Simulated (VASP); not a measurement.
Here is a VASP 6.6.1 calculation.

The input INCAR:

```
PREC = Accurate
ENCUT = 520
EDIFF = 1E-7
ISMEAR = 0
SIGMA = 0.026000000000000002
LREAL = F
LASPH = T
NELM = 80
ALGO = Normal
ISIF = 2
LWAVE = F
LCHARG = F
GGA = PE
NBANDS = 10
```

File KPOINTS:

```
Automatic mesh
0
Gamma
  9 9 9
```

The input POSCAR:

```
I
1.0
    0.0000000000      2.3656004428      3.9098401324
    2.1922454667      0.0000000000      3.9098401324
    2.1922454667      2.3656004428      0.0000000000
I
1
Direct
    0.0000000000      0.0000000000      0.0000000000
```

Potentials or basis: VASP PAW PBE potentials, release 64 (I).

Launch:

```console
$ cat potpaw_PBE.64/I/POTCAR > POTCAR
$ mpirun -np 1 vasp_std > vasp.out
```

(1) What does it give for the band gap on the k mesh?

(2) What does it give for the pressure?

Answers

(1) zero (an odd number of electrons rules out a gap without spin polarisation).

(2) 0.4 GPa.

Caveat: spin-orbit coupling is left out, which moves the levels of the heavy elements; an odd number of electrons without spin polarisation forces a metal; a magnetic or distorted state may lie lower.

Cost: the PBE single point behind this needed 15 s (wall time) on one MPI rank of Intel Xeon 6975P-C (Granite Rapids). The host was shared, so the time is rough.
